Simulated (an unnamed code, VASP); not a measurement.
# Ba in VASP and in the unnamed code

Contents of INCAR:

```
ALGO = Fast
EDIFF = 1E-6
ENCUT = 520
GGA = PS
ISIF = 2
ISMEAR = 0
LASPH = T
LCHARG = T
LELF = T
LREAL = F
LVHAR = T
LWAVE = F
NBANDS = 50
NELM = 80
PREC = Accurate
SIGMA = 0.1
```

Contents of KPOINTS:

```
k-points
0
Gamma
  2 2 2
```

File POSCAR:

```
Ba
1.0
    8.0774324986      0.0000000000      0.0000000000
    0.0000000000      8.0774324986      0.0000000000
    0.0000000000      0.0000000000      8.0774324986
Ba
8
Direct
    0.5000000000      0.5000000000      0.5000000000
    0.0000000000      0.0000000000      0.0000000000
    0.2500000000      0.0000000000      0.5000000000
    0.5000000000      0.2500000000      0.0000000000
    0.5000000000      0.7500000000      0.0000000000
    0.7500000000      0.0000000000      0.5000000000
    0.0000000000      0.5000000000      0.7500000000
    0.0000000000      0.5000000000      0.2500000000
```

Input for the unnamed code:

```yaml
crystal:
  lattice:
    - [8.0774324986, 0.0, 0.0]
    - [0.0, 8.0774324986, 0.0]
    - [0.0, 0.0, 8.0774324986]
  atoms:
    - { symbol: Ba, position: [0.5, 0.5, 0.5] }
    - { symbol: Ba, position: [0.0, 0.0, 0.0] }
    - { symbol: Ba, position: [0.25, 0.0, 0.5] }
    - { symbol: Ba, position: [0.5, 0.25, 0.0] }
    - { symbol: Ba, position: [0.5, 0.75, 0.0] }
    - { symbol: Ba, position: [0.75, 0.0, 0.5] }
    - { symbol: Ba, position: [0.0, 0.5, 0.75] }
    - { symbol: Ba, position: [0.0, 0.5, 0.25] }
basis:
  ecutwfc: 420
kpoints:
  mp_grid: { grid: [2, 2, 2] }
hamiltonian:
  xc: pbesol
scf:
  occupations: { method: gaussian, width: 0.1 }
  lower_state_search: "off"
output:
  forces: true
  stress: true
  eigenvalues: true
```

Alike in both runs: task single point; functional PBEsol; k mesh 2 × 2 × 2; occupations gaussian, width 0.1 eV; no spin polarisation.

```csv
,VASP,unnamed code
version,VASP 6.6.1,unnamed code
potentials or method,"VASP PAW PBE potentials, release 64 (Ba_sv)","scalar-relativistic, plane waves, PAW"
plane-wave cutoff (eV),520,420
valence electrons in the cell,80,80
```

|  | VASP | unnamed code | unnamed code less VASP |
| --- | --- | --- | --- |
| gap on the k mesh at the Fermi level (eV) | none | none | - |
| pressure (GPa) | -1.0 | -1.0 | -0.03 |

VASP's potentials were made for PBE, not for PBEsol. A gap of «none» marks a metal or a gap that the smearing closes. The functional is the same, so the differences come from potentials, cutoffs and numerics.

The k mesh is coarse, so the values compare programs but aren't converged. Neither program's run includes spin-orbit coupling.
